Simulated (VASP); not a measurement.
# RbBrCl2 (P1) in VASP: single point with PBE

Aim: the single point of RbBrCl2 with PBE.

Program: VASP 6.6.1. These are calculated values, not measurements. Logs are shortened: lines on timing, memory, paths and dates and some standing lists are left out, and cuts for length are marked.

## Step 1: The cell of the first run

The typed cell holds 4 atoms: a = 5.296 Å, b = 5.127 Å, c = 5.066 Å, α = 73.43°, β = 69.51°, γ = 72.49°.

## Step 2: Single point, PBE

Input file INCAR:

```
SYSTEM = RbBrCl2
ALGO = Normal ; EDIFF = 1E-6
ENCUT = 400 ; GGA = PE
GGA_COMPAT = .FALSE. ; ISIF = 2
ISMEAR = -1 ; LASPH = .TRUE.
LCHARG = .FALSE. ; LREAL = .FALSE.
LWAVE = .FALSE. ; NBANDS = 23
NELM = 120 ; PREC = Accurate
SIGMA = 0.05
```

Input file KPOINTS:

```
k-points
0
G
  3 3 3
  0 0 0
```

Input file POSCAR:

```
RbBrCl2
1.0
    5.2947860000     -0.1121980000      0.0387390000
    1.6467500000      4.8534720000     -0.1242000000
    1.7617010000      1.0463850000      4.6327690000
Br Rb Cl
1 1 2
Direct
    0.4844436761      0.5005986953      0.5337020893
    0.9808881372      0.9444515593      0.0285721689
    0.2821112027      0.2893756589      0.2958420225
    0.7144579725      0.7175380096      0.7375804478
```

Potentials or basis: VASP PAW PBE potentials, release 64 (Br, Rb_sv, Cl).

The run is started by

```console
$ cat potpaw_PBE.64/Br/POTCAR potpaw_PBE.64/Rb_sv/POTCAR potpaw_PBE.64/Cl/POTCAR > POTCAR
$ mpirun -np 1 vasp_std > vasp.out
```

OUTCAR:

```text
SYSTEM = RbBrCl2
   EDIFF = 1E-6
   ENCUT = 400
   GGA = PE
   ISIF = 2
   ISMEAR = -1
   LASPH = .TRUE.
   LREAL = .FALSE.
   NELM = 120
   PREC = Accurate

 ion  position               nearest neighbor table
   1  0.484  0.501  0.534-   3 2.47   4 2.48   2 3.67   2 3.77   2 4.07   2 4.08   2 4.16   2 4.17

   2  0.981  0.944  0.029-   4 2.99   4 3.36   3 3.37   3 3.48   3 3.55   4 3.59   3 3.64   1 3.67
                             1 3.77   4 3.83   1 4.07   1 4.08   1 4.16   1 4.17
   3  0.282  0.289  0.296-   1 2.47   2 3.37   2 3.48   2 3.55   2 3.64
   4  0.714  0.718  0.738-   1 2.48   2 2.99   2 3.36   2 3.59   2 3.83

  LATTYP: Found a triclinic cell.
 ALAT       =    10.0587027581
 B/A-ratio  =     0.6058357270
 C/A-ratio  =     1.9001278207
 COS(alpha) =     0.0002113247
 COS(beta)  =     0.3930806487
 COS(gamma) =     0.9138300349

  Lattice vectors:

 A1 = (  -1.5317990000,  -8.6605590000,   4.8811690000)
 A2 = (   0.1149510000,  -3.8070870000,   4.7569690000)
 A3 = ( -12.1116880000, -11.6875160000,  -9.0558770000)

Analysis of symmetry for initial positions (statically):
=====================================================================
 Subroutine PRICEL returns:
 Original cell was already a primitive cell.

 Routine SETGRP: Setting up the symmetry group for a
 triclinic supercell.

 Subroutine GETGRP returns: Found  1 space group operations
 (whereof  1 operations were pure point group operations)
 out of a pool of  2 trial point group operations.

The static configuration has the point symmetry C_1 .

Analysis of symmetry for dynamics (positions and initial velocities):
=====================================================================
 Subroutine PRICEL returns:
 Original cell was already a primitive cell.

 Routine SETGRP: Setting up the symmetry group for a
 triclinic supercell.

 Subroutine GETGRP returns: Found  1 space group operations
 (whereof  1 operations were pure point group operations)
 out of a pool of  2 trial point group operations.

The dynamic configuration has the point symmetry C_1 .

 Subroutine INISYM returns: Found  1 space group operations
 (whereof  1 operations are pure point group operations),
 and found     1 'primitive' translations

----------------------------------------------------------------------------------------

                                     Primitive cell

[... 81 lines left out ...]
   ENCUT  =  400.0 eV  29.40 Ry    5.42 a.u.   8.64  8.36  8.26*2*pi/ulx,y,z
   NELM   =    120;   NELMIN=  2; NELMDL= -5     # of ELM steps
   EDIFF  = 0.1E-05   stopping-criterion for ELM
   LREAL  =      F    real-space projection
   EDIFFG = 0.1E-04   stopping-criterion for IOM
   NSW    =      0    number of steps for IOM
   IBRION =     -1    ionic relax: 0-MD 1-quasi-New 2-CG
   NFREE  =      0    steps in history (QN), initial steepest desc. (CG)
   ISIF   =      2    stress and relaxation
   ISYM   =      2    0-nonsym 1-usesym 2-fastsym
   POTIM  = 0.5000    time-step for ionic-motion
   TEBEG  =    0.0;   TEEND  =   0.0 temperature during run
   PSTRESS=    0.0 pullay stress
   NELECT =      30.0000    total number of electrons
   NUPDOWN=      -1.0000    fix difference up-down
   EMIN   =  10.00;   EMAX   =-10.00  energy-range for DOS
   EFERMI =   0.00;   METHOD = LEGACY
   ISMEAR =    -1;   SIGMA  =   0.05  broadening in eV -4-tet -1-fermi 0-gaus
   EFERMI_NEDOS =   21; number of points for ismear=-14 and -15
   IALGO  =     38    algorithm
   IMIX   =      4    mixing-type and parameters
     AMIX     =   0.40;   BMIX     =  1.00
     AMIX_MAG =   1.60;   BMIX_MAG =  1.00
  volume/ion in A,a.u.               =      30.09       203.05
  Fermi-wavevector in a.u.,A,eV,Ry     =   1.030285  1.946957 14.442421  1.061488
  Thomas-Fermi vector in A             =   2.164376
   LORBIT       =      0    0 simple, 1 ext, 2 COOP (PROOUT), +10 PAW based schemes
   GGA     = PE    functional components
   LHFCALC =     F    Hartree Fock is set to
   AEXX    =    0.0000 exact exchange contribution
   IVDW    =     0    specifies the selected vdW correction
   LEPSILON=     F    determine dielectric tensor
   LRPA    =     F    only Hartree local field effects (RPA)
 non-spin polarized calculation
  energy-cutoff  :      400.00
  volume of cell :      120.36
 maximum number of plane-waves:      2196
 NGX is ok and might be reduce to    36
   NGX = 17   NGY = 17   NGZ = 17

 number of electron      29.9999998 magnetization

 Free energy of the ion-electron system (eV)
  ---------------------------------------------------
  ext. energy  EPLUGINS =         0.00000000
  ---------------------------------------------------
  free energy    TOTEN  =       -10.21646989 eV

  energy without entropy =      -10.21646989  energy(sigma->0) =      -10.21646989

 E-fermi :   0.7851     XC(G=0):  -8.1013

 val. band max:       -0.2987890794   @ k =   0.3333  -0.3333   0.3333
 cond. band min:       1.8330357042   @ k =   0.3333  -0.0000   0.3333
 fundamental gap:      2.1318247836
 Fermi energy:         0.7850518542

 k-point     1 :       0.0000    0.0000    0.0000
  band No.  band energies     occupation
      1     -24.9399      2.00000
      2     -15.1396      2.00000
      3     -13.6105      2.00000
      4     -12.5759      2.00000
      5      -9.0844      2.00000
      6      -9.0394      2.00000
[... 353 lines left out ...]
     22       8.8242      0.00000
     23       9.7788      0.00000

------------------------ aborting loop because EDIFF is reached ----------------------------------------

  FORCE on cell =-STRESS in cart. coord.  units (eV):
  Direction    XX          YY          ZZ          XY          YZ          ZX
  --------------------------------------------------------------------------------------
  -------------------------------------------------------------------------------------
  Total       -0.0750354      0.6370119      1.2408511     -0.5390502     -0.2208400     -0.4561701
  in kB       -0.9988574      8.4797889     16.5179883     -7.1757401     -2.9397827     -6.0724544
  external PRESSURE =       7.9996399 kB  Pullay stress =       0.0000000 kB

 VOLUME and BASIS-vectors are now :
 -----------------------------------------------------------------------------
  energy-cutoff  :      400.00
  volume of cell :      120.36
      direct lattice vectors                 reciprocal lattice vectors
     5.294786000 -0.112198000  0.038739000     0.187898372 -0.065204217 -0.056724615
     1.646750000  4.853472000 -0.124200000     0.004655492  0.203238492 -0.047675007
     1.761701000  1.046385000  4.632769000    -0.001446388  0.005993860  0.215049837

 POSITION                                       TOTAL-FORCE (eV/Angst)
 -----------------------------------------------------------------------------------
      4.32961      2.93375      2.42911         0.029184     -0.119091     -0.238498
      6.79920      4.50371      0.05307         0.299489      0.300131      0.096341
      2.49143      1.68239      1.34556         0.402527      0.200336      0.419274
      6.26390      4.17418      3.35560        -0.731200     -0.381377     -0.277118
 -----------------------------------------------------------------------------------
    total drift:                               -0.000064     -0.000291     -0.000045

  FREE ENERGIE OF THE ION-ELECTRON SYSTEM (eV)
  ---------------------------------------------------
  free  energy   TOTEN  =       -10.2164698942 eV

  energy  without entropy=      -10.2164698935  energy(sigma->0) =      -10.21646989
```

Wall time 32 s (1 thread of Intel Xeon 8481C, shared host); peak memory 0.2 GiB.

Results:

```yaml
Free_energy: -10.2165 eV
Pressure: 0.8 GPa
Largest_force: 0.870 eV/Å
Band_gap_on_the_k_mesh: 2.13 eV (least direct gap 2.21 eV)
```

Forces in eV/Å, atoms in the order of the input:
```
Br   0.029 -0.119 -0.238
Rb   0.299  0.300  0.096
Cl   0.403  0.200  0.419
Cl  -0.731 -0.381 -0.277
```

Caveat: the k points lie up to 0.45 Å⁻¹ apart. A k mesh can miss the band edges.
